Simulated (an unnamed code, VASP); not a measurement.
**Hf3TiO8 in VASP and in the unnamed code**

```
Hf O Ti
1.0
     3.38019   -3.37367    0.00000
     3.38019    3.37367    0.00000
     0.00000    0.00000    6.31733
Hf O Ti
3 8 1
Cartesian
  3.3802 0.0000 1.6081
  0.0000 0.0000 0.0000
  3.3802 0.0000 4.7092
  1.2896 0.0000 1.6537
  5.4708 0.0000 1.6537
  3.3802 -1.3122 0.0000
  3.3802 1.3122 0.0000
  1.2896 0.0000 4.6636
  5.4708 0.0000 4.6636
  3.3802 -1.3817 3.1587
  3.3802 1.3817 3.1587
  0.0000 0.0000 3.1587
```

Alike in both runs: task single point; functional r2SCAN; k mesh 6 × 6 × 4; no spin polarisation.

|  | VASP | unnamed code |
| --- | --- | --- |
| version | VASP 6.6.1 | unnamed code |
| potentials or method | VASP PAW PBE potentials, release 64 (Hf_pv, O, Ti_sv) | plane waves, PAW |
| plane-wave cutoff (eV) | 520 | 500 |
| occupations | gaussian, width 0.01 eV | fixed |
| valence electrons in the cell | 90 | 138 |

The unnamed code gave:

- gap on the k mesh at the Fermi level (eV): 3.00
- pressure (GPa): 0.0
- rms of the force components (eV/Å): 0.001

Problem. Which values does VASP return?

Solution. gap on the k mesh at the Fermi level (eV): 2.99; pressure (GPa): -2.2; rms of the force components (eV/Å): 0.093.

VASP's potentials were made for PBE, not for r2SCAN. VASP's potentials hold 90 valence electrons a cell and the unnamed code's 138, so a difference there can come from the potentials and not from the codes.

Neither program's run includes spin-orbit coupling.

Run times:

|  | VASP | unnamed code |
| --- | --- | --- |
| wall time | not given | 5.2 s |
| run on | 1 core | 2 threads |
| processor | Intel Xeon 6975P-C (Granite Rapids) | AMD EPYC 7R13 (Zen 3) |
| GPUs | none | 1 NVIDIA H100 GPU |
| launch command | `mpirun -np 1 vasp_std > vasp.out` | not recorded |

Each run was timed once on a host shared with other jobs, which can slow it. A run may also have computed things that aren't shown. The unnamed code was a development build. These times show the scale of the cost.
